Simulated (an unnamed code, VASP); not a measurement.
Se: VASP beside the unnamed code

The input POSCAR:

```
Se
1.0
    5.5116924298      3.1821771080      1.5289033218
   -5.5116924298      3.1821771080      1.5289033218
    0.0000000000     -6.3643542161      1.5289033217
Se
6
Direct
    0.8379622184      0.7133473412      0.0882442606
    0.7133473412      0.0882442606      0.8379622184
    0.0882442606      0.8379622184      0.7133473412
    0.1620377816      0.2866526588      0.9117557394
    0.2866526588      0.9117557394      0.1620377816
    0.9117557394      0.1620377816      0.2866526588
```

The input INCAR.step1:

```
SYSTEM = Se
  PREC = Accurate
  ENCUT = 520
  ISMEAR = 0
  SIGMA = 0.01
  LREAL = .False.
  LASPH = .True.
  NELM = 100
  NBANDS = 27
  GGA = PE
  ALGO = Normal
  EDIFF = 1E-4
  LWAVE = .True.
  LCHARG = .False.
```

INCAR.step2

```
SYSTEM = Se
  PREC = Accurate
  ENCUT = 520
  EDIFF = 1E-7
  ISMEAR = 0
  SIGMA = 0.01
  LREAL = .False.
  LASPH = .True.
  NELM = 100
  ALGO = Normal
  ISIF = 2
  LWAVE = .False.
  LCHARG = .False.
  METAGGA = R2SCAN
  LMIXTAU = .True.
  NBANDS = 27
  ISTART = 1
```

The input KPOINTS:

```
Automatic mesh
0
Gamma
  6 6 6
  0 0 0
```

Input for the unnamed code:

```yaml
crystal:
  lattice:
    - [5.5116924298, 3.182177108, 1.5289033218]
    - [-5.5116924298, 3.182177108, 1.5289033218]
    - [0.0, -6.3643542161, 1.5289033217]
  atoms:
    - { symbol: Se, position: [0.8379622184, 0.7133473412, 0.0882442606] }
    - { symbol: Se, position: [0.7133473412, 0.0882442606, 0.8379622184] }
    - { symbol: Se, position: [0.0882442606, 0.8379622184, 0.7133473412] }
    - { symbol: Se, position: [0.1620377816, 0.2866526588, 0.9117557394] }
    - { symbol: Se, position: [0.2866526588, 0.9117557394, 0.1620377816] }
    - { symbol: Se, position: [0.9117557394, 0.1620377816, 0.2866526588] }
kpoints:
  mp_grid: { grid: [6, 6, 6] }
  band_path:
    path:
      - [0.0, 0.0, 0.0]
      - [0.5, 0.0, 0.0]
      - [0.5, -0.5, 0.5]
      - [0.2016838856, -0.7983161144, 0.2016838856]
      - [0.5, -0.5, 0.0]
      - [0.1666666667, 0.1666666667, -0.1666666667]
      - [-0.072917, 0.109375, 0.416667]
      - [0.239583, -0.148438, -0.242187]
    npoints: 1
hamiltonian:
  xc: r2scan
scf:
  occupations: { method: fixed }
  n_extra_bands: 5
output:
  forces: true
  stress: true
  eigenvalues: true
  write_density: true
  write_potential: true
  elf: true
  volumetric_format: npy
```

Change from the starting cell: epitaxial_xy strain -2.0%.

Alike in both runs: task single point; functional r2SCAN; k mesh 6 × 6 × 6; no spin polarisation.

|  | VASP | unnamed code |
| --- | --- | --- |
| version | VASP 6.6.1 | unnamed code |
| potentials or method | VASP PAW PBE potentials, release 64 (Se) | plane waves, PAW |
| plane-wave cutoff (eV) | 520 | 500 |
| occupations | gaussian, width 0.01 eV | fixed |
| valence electrons in the cell | 36 | 96 |

The unnamed code gave:

- gap on the k mesh at the Fermi level (eV): 1.66
- pressure (GPa): 1.3
- traceless stress, the component that is largest in VASP (GPa): -0.36
- rms of the force components (eV/Å): 0.026

Question: What did VASP give for the same quantities?

Answer: gap on the k mesh at the Fermi level (eV): 1.65; pressure (GPa): 1.3; traceless stress, the component that is largest in VASP (GPa): -0.34; rms of the force components (eV/Å): 0.026.

VASP's potentials were made for PBE, not for r2SCAN. Atom by atom the forces differ by 0.001 eV/Å (rms over components). VASP's potentials hold 36 valence electrons a cell and the unnamed code's 96, so a difference there can come from the potentials and not from the codes.

Run times:

- unnamed code: 16 s of wall time on 4 threads of an Intel Xeon Platinum 8259CL (Skylake/Cascade Lake), started by `dft run input.yaml --threads 4 --pin off --max-ram 4608MiB --backend cpu --events-out ev --progress --plain --runs-dir out`.

Each time is that of a single run on a host shared with other jobs, which can slow it. A run may also have computed things that aren't shown. The unnamed code was a development build. These times show the scale of the cost.
